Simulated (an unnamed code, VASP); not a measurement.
**ZrC4: VASP beside the unnamed code**

```
Zr C
1.0
    -2.68250    2.68250    1.72355
     2.68250   -2.68250    1.72355
     2.68250    2.68250   -1.72355
Zr C
1 4
Direct
  0.00000 0.00000 0.00000
  0.42349 0.11020 0.53368
  0.11020 0.57651 0.68671
  0.57651 0.88980 0.46632
  0.88980 0.42349 0.31329
```

Change from the starting cell: species swapped into the HoAu4 type (I4/m, No. 87).

Alike in both runs: functional PBE; k mesh 6 × 6 × 6; occupations gaussian, width 0.1 eV; no spin polarisation.

The unnamed code relaxed the structure, and its values are those at the end. VASP's run is a single point on that final structure, the one shown.

|  | VASP | unnamed code |
| --- | --- | --- |
| version | VASP 6.6.1 | unnamed code |
| potentials or method | VASP PAW PBE potentials, release 64 (Zr_sv, C_h) | scalar-relativistic, plane waves, PAW |
| plane-wave cutoff (eV) | 1300 | 420 |
| valence electrons in the cell | 28 | 28 |

The unnamed code gave:

| Quantity | Value |
| --- | --- |
| gap on the k mesh at the Fermi level (eV) | none |
| pressure (GPa) | -0.3 |
| rms of the force components (eV/Å) | 0.012 |

Problem. Estimate VASP's values.

Solution. gap on the k mesh at the Fermi level (eV): none; pressure (GPa): -0.2; rms of the force components (eV/Å): 0.009.

A gap of «none» marks a metal or a gap that the smearing closes. The functional is the same, so the differences come from potentials, cutoffs and numerics.

The k mesh is coarse, so the values compare programs but aren't converged.

Run times:

|  | VASP | unnamed code |
| --- | --- | --- |
| wall time | not given | 41 s |
| run on | 1 core | 1 thread |
| processor | Intel Xeon Platinum 8259CL (Skylake/Cascade Lake) | Intel Xeon Platinum 8488C (Sapphire Rapids) |
| launch command | `mpirun -np 1 vasp_std > vasp.out` | `dft run input.yaml --threads 1 --pin off --max-ram 2048MiB --backend cpu --events-out ev --progress --plain --runs-dir out` |

Each time is that of a single run on a host shared with other jobs, which can slow it. The unnamed code's time covers its whole relaxation, of 17 steps. The unnamed code was a development build. These times show the scale of the cost.
